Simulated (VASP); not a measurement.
# MgO (P6_3/mmc) in VASP: settings compared

Aim: see how the results for MgO move with the level of theory and the settings. Levels: PBE, r2SCAN. Tasks: single point.

Everything below comes from runs of VASP 6.6.1. Logs are shortened: lines on timing, memory, paths and dates and some standing lists are left out, and cuts for length are marked.

## (1) The cell of the first run

Symmetry: P6_3/mmc, No. 194, hexagonal system. Conventional cell: a = 2.923 Å, b = 2.923 Å, c = 5.092 Å, α = 90.00°, β = 90.00°, γ = 120.00°. Within 2.8 Å of Mg (site symmetry -3m) lie 6 O at 2.11 Å and 2 Mg at 2.55 Å. O (site symmetry -6m2) has 6 Mg at 2.11 Å within 2.8 Å.

## (2) Single point, PBE

Input file INCAR:

```
SYSTEM = MgO
PREC = Accurate
ENCUT = 600
EDIFF = 1E-6
ISMEAR = 0
SIGMA = 0.01
LREAL = .FALSE.
LASPH = .TRUE.
NELM = 120
ALGO = Normal
ISIF = 2
LWAVE = .FALSE.
LCHARG = .TRUE.
GGA = PE
LELF = .TRUE.
LVHAR = .TRUE.
NBANDS = 16
GGA_COMPAT = .FALSE.
```

Input file KPOINTS:

```
Automatic mesh
0
G
  6 6 2
  0 0 0
```

Input file POSCAR:

```
MgO
1.0
    2.9230552965      0.0000000000      0.0000000000
   -1.4615276482      2.5314401434      0.0000000000
    0.0000000000      0.0000000000      5.0921016473
Mg O
2 2
Direct
    0.0000000000      0.0000000000      0.0000000000
    0.0000000000      0.0000000000      0.5000000000
    0.3333333333      0.6666666667      0.2500000000
    0.6666666667      0.3333333333      0.7500000000
```

Potentials or basis: VASP PAW PBE potentials, release 64 (Mg, O).

Started as:

```sh
$ cat potpaw_PBE.64/Mg/POTCAR potpaw_PBE.64/O/POTCAR > POTCAR
$ mpirun -np 1 vasp_std > vasp.out
```

OUTCAR:

```text
SYSTEM = MgO
   PREC = Accurate
   ENCUT = 600
   EDIFF = 1E-6
   ISMEAR = 0
   LREAL = .FALSE.
   LASPH = .TRUE.
   NELM = 120
   ISIF = 2
   GGA = PE

 ion  position               nearest neighbor table
   1  0.000  0.000  0.000-   3 2.11   4 2.11   3 2.11   4 2.11   4 2.11   3 2.11   2 2.55   2 2.55

   2  0.000  0.000  0.500-   3 2.11   4 2.11   3 2.11   4 2.11   4 2.11   3 2.11   1 2.55   1 2.55

   3  0.333  0.667  0.250-   1 2.11   2 2.11   1 2.11   2 2.11   1 2.11   2 2.11
   4  0.667  0.333  0.750-   1 2.11   2 2.11   1 2.11   2 2.11   1 2.11   2 2.11

  LATTYP: Found a hexagonal cell.
 ALAT       =     2.9230552965
 C/A-ratio  =     1.7420476627

  Lattice vectors:

 A1 = (   2.9230552965,   0.0000000000,   0.0000000000)
 A2 = (  -1.4615276482,   2.5314401434,   0.0000000000)
 A3 = (   0.0000000000,   0.0000000000,   5.0921016473)

Analysis of symmetry for initial positions (statically):
=====================================================================
 Subroutine PRICEL returns:
 Original cell was already a primitive cell.

 Routine SETGRP: Setting up the symmetry group for a
 hexagonal supercell.

 Subroutine GETGRP returns: Found 24 space group operations
 (whereof 12 operations were pure point group operations)
 out of a pool of 24 trial point group operations.

The static configuration has the point symmetry D_3d.
 The point group associated with its full space group is D_6h.

Analysis of symmetry for dynamics (positions and initial velocities):
=====================================================================
 Subroutine PRICEL returns:
 Original cell was already a primitive cell.

 Routine SETGRP: Setting up the symmetry group for a
 hexagonal supercell.

 Subroutine GETGRP returns: Found 24 space group operations
 (whereof 12 operations were pure point group operations)
 out of a pool of 24 trial point group operations.

The dynamic configuration has the point symmetry D_3d.
 The point group associated with its full space group is D_6h.

 Subroutine INISYM returns: Found 24 space group operations
 (whereof 12 operations are pure point group operations),
 and found     1 'primitive' translations

----------------------------------------------------------------------------------------

                                     Primitive cell

  volume of cell :      37.6792

  direct lattice vectors                    reciprocal lattice vectors
     2.923055296  0.000000000  0.000000000     0.342107794  0.197516027  0.000000000
    -1.461527648  2.531440143  0.000000000     0.000000000  0.395032054  0.000000000
     0.000000000  0.000000000  5.092101647     0.000000000  0.000000000  0.196382568

  length of vectors
     2.923055296  2.923055296  5.092101647     0.395032054  0.395032054  0.196382568

  position of ions in fractional coordinates (direct lattice)
     0.000000000  0.000000000  0.000000000
     0.000000000  0.000000000  0.500000000
     0.333333333  0.666666667  0.250000000
     0.666666667  0.333333333  0.750000000

  ion indices of the primitive-cell ions
   primitive index   ion index
                 1           1
                 2           2
                 3           3
                 4           4

----------------------------------------------------------------------------------------

 KPOINTS: Automatic mesh

Automatic generation of k-mesh.
 Grid dimensions read from file:
 generate k-points for:    6    6    2

 Generating k-lattice:

  Cartesian coordinates                     Fractional coordinates (reciprocal lattice)
     0.057017966  0.032919338  0.000000000     0.166666667  0.000000000  0.000000000
     0.000000000  0.065838676  0.000000000     0.000000000  0.166666667  0.000000000
     0.000000000  0.000000000  0.098191284     0.000000000  0.000000000  0.500000000

  Length of vectors
     0.065838676  0.065838676  0.098191284

  Shift w.r.t. Gamma in fractional coordinates (k-lattice)
     0.000000000  0.000000000  0.000000000

 Subroutine IBZKPT returns following result:
 ===========================================

 Found     14 irreducible k-points:

 Following reciprocal coordinates:
            Coordinates               Weight
  0.000000  0.000000  0.000000      1.000000
  0.166667  0.000000  0.000000      6.000000
  0.333333  0.000000  0.000000      6.000000
  0.500000  0.000000  0.000000      3.000000
  0.166667  0.166667  0.000000      6.000000
  0.333333  0.166667  0.000000     12.000000
  0.333333  0.333333  0.000000      2.000000
  0.000000  0.000000  0.500000      1.000000
  0.166667  0.000000  0.500000      6.000000
  0.333333  0.000000  0.500000      6.000000
  0.500000  0.000000  0.500000      3.000000
  0.166667  0.166667  0.500000      6.000000
  0.333333  0.166667  0.500000     12.000000
  0.333333  0.333333  0.500000      2.000000
   k-points           NKPTS =     14   k-points in BZ     NKDIM =     14   number of bands    NBANDS=     16
   number of dos      NEDOS =    301   number of ions     NIONS =      4
   total plane-waves  NPLWV =  24192
   dimension x,y,z NGX =    24 NGY =   24 NGZ =   42
   dimension x,y,z NGXF=    48 NGYF=   48 NGZF=   84
   ions per type =               2   2
   NGX,Y,Z   is equivalent  to a cutoff of  13.65, 13.65, 13.71 a.u.
   NGXF,Y,Z  is equivalent  to a cutoff of  27.30, 27.30, 27.42 a.u.
 SYSTEM =  MgO
   PREC   = accura    normal or accurate (medium, high low for compatibility)
   ISTART =      0    job   : 0-new  1-cont  2-samecut
   ICHARG =      2    charge: 1-file 2-atom 10-const
   ISPIN  =      1    spin polarized calculation?
   LNONCOLLINEAR =      F non collinear calculations
   LSORBIT =      F    spin-orbit coupling
   LASPH  =      T    aspherical Exc in radial PAW
   ENCUT  =  600.0 eV  44.10 Ry    6.64 a.u.   5.84  5.84 10.17*2*pi/ulx,y,z
   NELM   =    120;   NELMIN=  2; NELMDL= -5     # of ELM steps
   EDIFF  = 0.1E-05   stopping-criterion for ELM
   LREAL  =      F    real-space projection
   EDIFFG = 0.1E-04   stopping-criterion for IOM
   NSW    =      0    number of steps for IOM
   IBRION =     -1    ionic relax: 0-MD 1-quasi-New 2-CG
   NFREE  =      0    steps in history (QN), initial steepest desc. (CG)
   ISIF   =      2    stress and relaxation
   ISYM   =      2    0-nonsym 1-usesym 2-fastsym
   POTIM  = 0.5000    time-step for ionic-motion
   TEBEG  =    0.0;   TEEND  =   0.0 temperature during run
   PSTRESS=    0.0 pullay stress
   NELECT =      16.0000    total number of electrons
   NUPDOWN=      -1.0000    fix difference up-down
   EMIN   =  10.00;   EMAX   =-10.00  energy-range for DOS
   EFERMI =   0.00;   METHOD = LEGACY
   ISMEAR =     0;   SIGMA  =   0.01  broadening in eV -4-tet -1-fermi 0-gaus
   EFERMI_NEDOS =   21; number of points for ismear=-14 and -15
   IALGO  =     38    algorithm
   IMIX   =      4    mixing-type and parameters
     AMIX     =   0.40;   BMIX     =  1.00
     AMIX_MAG =   1.60;   BMIX_MAG =  1.00
  volume/ion in A,a.u.               =       9.42        63.57
  Fermi-wavevector in a.u.,A,eV,Ry     =   1.230498  2.325304 20.600925  1.514125
  Thomas-Fermi vector in A             =   2.365344
   LORBIT       =      0    0 simple, 1 ext, 2 COOP (PROOUT), +10 PAW based schemes
   GGA     = PE    functional components
   LHFCALC =     F    Hartree Fock is set to
   AEXX    =    0.0000 exact exchange contribution
   IVDW    =     0    specifies the selected vdW correction
   LEPSILON=     F    determine dielectric tensor
   LRPA    =     F    only Hartree local field effects (RPA)
 non-spin polarized calculation
 Gauss-broadening in eV      SIGMA  =   0.01
  energy-cutoff  :      600.00
  volume of cell :       37.68
 maximum number of plane-waves:      1275
 NGX is ok and might be reduce to    24
   NGX = 11   NGY = 11   NGZ = 21

 number of electron      15.9999994 magnetization

 Free energy of the ion-electron system (eV)
  ---------------------------------------------------
  ext. energy  EPLUGINS =         0.00000000
  ---------------------------------------------------
  free energy    TOTEN  =       -23.20806488 eV

  energy without entropy =      -23.20806488  energy(sigma->0) =      -23.20806488

 E-fermi :   3.3746     XC(G=0): -11.0242

 val. band max:        3.2964108139   @ k =   0.0000   0.0000   0.0000
 cond. band min:       7.7515536525   @ k =   0.0000   0.0000   0.0000
 fundamental gap:      4.4551428385
 Fermi energy:         3.3746346570

 k-point     1 :       0.0000    0.0000    0.0000
  band No.  band energies     occupation
      1     -14.0837      2.00000
      2     -12.9805      2.00000
      3      -1.6559      2.00000
      4       2.7763      2.00000
      5       2.7763      2.00000
      6       2.7908      2.00000
[... 8 lines left out ...]
     15      20.5999      0.00000
     16      20.5999      0.00000

 k-point     2 :       0.1667    0.0000    0.0000
  band No.  band energies     occupation
      1     -13.8188      2.00000
      2     -12.8529      2.00000
      3      -1.2533      2.00000
      4       1.7029      2.00000
      5       2.0005      2.00000
      6       2.5824      2.00000
[... 8 lines left out ...]
     15      20.7184      0.00000
     16      20.8648      0.00000

 k-point     3 :       0.3333    0.0000    0.0000
  band No.  band energies     occupation
      1     -13.1984      2.00000
      2     -12.6122      2.00000
      3      -0.2489      2.00000
      4      -0.2260      2.00000
      5       0.4147      2.00000
      6       2.2249      2.00000
[... 8 lines left out ...]
     15      19.8602      0.00000
     16      21.9177      0.00000

 k-point     4 :       0.5000    0.0000    0.0000
  band No.  band energies     occupation
      1     -12.7647      2.00000
      2     -12.5678      2.00000
      3      -1.1216      2.00000
      4      -0.2388      2.00000
      5       0.6383      2.00000
      6       1.7053      2.00000
[... 8 lines left out ...]
     15      19.4957      0.00000
     16      22.3701      0.00000

 k-point     5 :       0.1667    0.1667    0.0000
  band No.  band energies     occupation
      1     -13.3739      2.00000
      2     -12.6644      2.00000
      3      -0.5357      2.00000
      4       0.5206      2.00000
      5       0.7494      2.00000
      6       2.1087      2.00000
[... 8 lines left out ...]
     15      18.9594      0.00000
     16      21.2647      0.00000

 k-point     6 :       0.3333    0.1667    0.0000
  band No.  band energies     occupation
      1     -12.8171      2.00000
      2     -12.5227      2.00000
      3      -0.6626      2.00000
      4       0.0652      2.00000
      5       0.5215      2.00000
      6       1.3988      2.00000
[... 8 lines left out ...]
     15      17.5251      0.00000
     16      21.4465      0.00000

 k-point     7 :       0.3333    0.3333    0.0000
  band No.  band energies     occupation
      1     -12.5479      2.00000
      2     -12.5479      2.00000
      3      -0.3414      2.00000
      4       0.3601      2.00000
      5       0.3601      2.00000
      6       1.0163      2.00000
[... 8 lines left out ...]
     15      17.3658      0.00000
     16      21.8205      0.00000

 k-point     8 :       0.0000    0.0000    0.5000
  band No.  band energies     occupation
      1     -13.5753      2.00000
      2     -13.5753      2.00000
      3       0.2024      2.00000
      4       0.2024      2.00000
      5       3.0297      2.00000
      6       3.0297      2.00000
[... 8 lines left out ...]
     15      19.9158      0.00000
     16      19.9158      0.00000

 k-point     9 :       0.1667    0.0000    0.5000
  band No.  band energies     occupation
      1     -13.3679      2.00000
      2     -13.3679      2.00000
      3       0.1873      2.00000
      4       0.1873      2.00000
      5       2.2112      2.00000
      6       2.2112      2.00000
[... 8 lines left out ...]
     15      20.4217      0.00000
     16      20.4217      0.00000

 k-point    10 :       0.3333    0.0000    0.5000
  band No.  band energies     occupation
      1     -12.9141      2.00000
      2     -12.9141      2.00000
      3      -0.5066      2.00000
      4      -0.5066      2.00000
      5       1.6728      2.00000
      6       1.6728      2.00000
[... 8 lines left out ...]
     15      20.8788      0.00000
     16      20.8788      0.00000

 k-point    11 :       0.5000    0.0000    0.5000
  band No.  band energies     occupation
      1     -12.6627      2.00000
      2     -12.6627      2.00000
      3      -1.0947      2.00000
      4      -1.0947      2.00000
      5       1.7575      2.00000
      6       1.7575      2.00000
[... 8 lines left out ...]
     15      20.8776      0.00000
     16      20.8776      0.00000

 k-point    12 :       0.1667    0.1667    0.5000
  band No.  band energies     occupation
      1     -13.0344      2.00000
      2     -13.0344      2.00000
      3      -0.1422      2.00000
      4      -0.1422      2.00000
      5       1.7082      2.00000
      6       1.7082      2.00000
[... 8 lines left out ...]
     15      20.0437      0.00000
     16      20.0437      0.00000

 k-point    13 :       0.3333    0.1667    0.5000
  band No.  band energies     occupation
      1     -12.6688      2.00000
      2     -12.6688      2.00000
      3      -0.7174      2.00000
      4      -0.7174      2.00000
      5       1.3149      2.00000
      6       1.3149      2.00000
[... 8 lines left out ...]
     15      19.5685      0.00000
     16      19.5685      0.00000

 k-point    14 :       0.3333    0.3333    0.5000
  band No.  band energies     occupation
      1     -12.5441      2.00000
      2     -12.5441      2.00000
      3      -0.2637      2.00000
      4      -0.2637      2.00000
      5       0.2876      2.00000
      6       0.2876      2.00000
[... 8 lines left out ...]
     15      19.1559      0.00000
     16      19.1559      0.00000

------------------------ aborting loop because EDIFF is reached ----------------------------------------

  FORCE on cell =-STRESS in cart. coord.  units (eV):
  Direction    XX          YY          ZZ          XY          YZ          ZX
  --------------------------------------------------------------------------------------
  -------------------------------------------------------------------------------------
  Total        1.0486293      1.0486293      1.2442130      0.0000000      0.0000000     -0.0000000
  in kB       44.5893173     44.5893173     52.9058314      0.0000000      0.0000000     -0.0000000
  external PRESSURE =      47.3614887 kB  Pullay stress =       0.0000000 kB

 VOLUME and BASIS-vectors are now :
 -----------------------------------------------------------------------------
  energy-cutoff  :      600.00
  volume of cell :       37.68
      direct lattice vectors                 reciprocal lattice vectors
     2.923055296  0.000000000  0.000000000     0.342107794  0.197516027  0.000000000
    -1.461527648  2.531440143  0.000000000     0.000000000  0.395032054  0.000000000
     0.000000000  0.000000000  5.092101647     0.000000000  0.000000000  0.196382568

 POSITION                                       TOTAL-FORCE (eV/Angst)
 -----------------------------------------------------------------------------------
      0.00000      0.00000      0.00000        -0.000000      0.000000     -0.000000
      0.00000      0.00000      2.54605        -0.000000      0.000000     -0.000000
     -0.00000      1.68763      1.27303        -0.000000     -0.000000      0.000000
      1.46153      0.84381      3.81908         0.000000      0.000000     -0.000000
 -----------------------------------------------------------------------------------
    total drift:                               -0.000000      0.000000     -0.000000

  FREE ENERGIE OF THE ION-ELECTRON SYSTEM (eV)
  ---------------------------------------------------
  free  energy   TOTEN  =       -23.2080648792 eV

  energy  without entropy=      -23.2080648792  energy(sigma->0) =      -23.20806488
```

It took 12 s on 1 thread of Intel Xeon 8259CL, shared host; peak memory 0.16 GiB.

What came out:

```
Free energy            : -23.2081 eV
Pressure               : 4.7 GPa
Band gap on the k mesh : 4.46 eV, direct
```

Caveat: the k points lie up to 0.62 Å⁻¹ apart.

## (3) Single point, PBE

Input file INCAR:

```
  ALGO = Normal
  EDIFF = 1E-6
  ENCUT = 600
  GGA = PE
  GGA_COMPAT = F
  ISIF = 2
  ISMEAR = 0
  LASPH = T
  LCHARG = F
  LREAL = F
  LWAVE = F
  NBANDS = 16
  NELM = 120
  PREC = Accurate
  SIGMA = 0.01
```

Input file KPOINTS:

```
k-points
0
Gamma
  6 6 4
```

POSCAR is that of step 2.

Potentials or basis: VASP PAW PBE potentials, release 64 (Mg, O).

Started as:

```sh
$ cat potpaw_PBE.64/Mg/POTCAR potpaw_PBE.64/O/POTCAR > POTCAR
$ mpirun -np 1 vasp_std > vasp.out
```

Run time: 14 s. Hardware: 1 thread of Intel Xeon 8259CL, shared host; peak memory 0.16 GiB.

Results (log left out):

| Quantity | Value |
| --- | --- |
| Free energy | -23.2101 eV |
| Pressure | 4.7 GPa |
| Band gap on the k mesh | 4.46 eV, direct |

Stress tensor (GPa, compression positive):
```
4.46 0.00 0.00
0.00 4.46 0.00
0.00 0.00 5.31
```

Levels at points of the mesh, in eV from the valence-band top:
```
           k point  band 5  band 6  band 7  band 8  band 9  band 10  band 11  band 12
(0.00, 0.00, 0.00)   -0.52   -0.51    0.00    0.00    4.46     8.13    11.75    12.98
(0.50, 0.00, 0.00)   -2.66   -1.59   -1.24   -0.72    8.47     9.58    10.34    11.72
(0.00, 0.00, 0.50)   -0.27   -0.27   -0.27   -0.27    6.90     6.90    11.94    11.94
(0.50, 0.00, 0.50)   -1.54   -1.54   -0.99   -0.99    8.69     8.69    10.92    10.92
```

As with any semilocal functional, this PBE gap is likely too small.

(Part 1 of 2 ends here.)
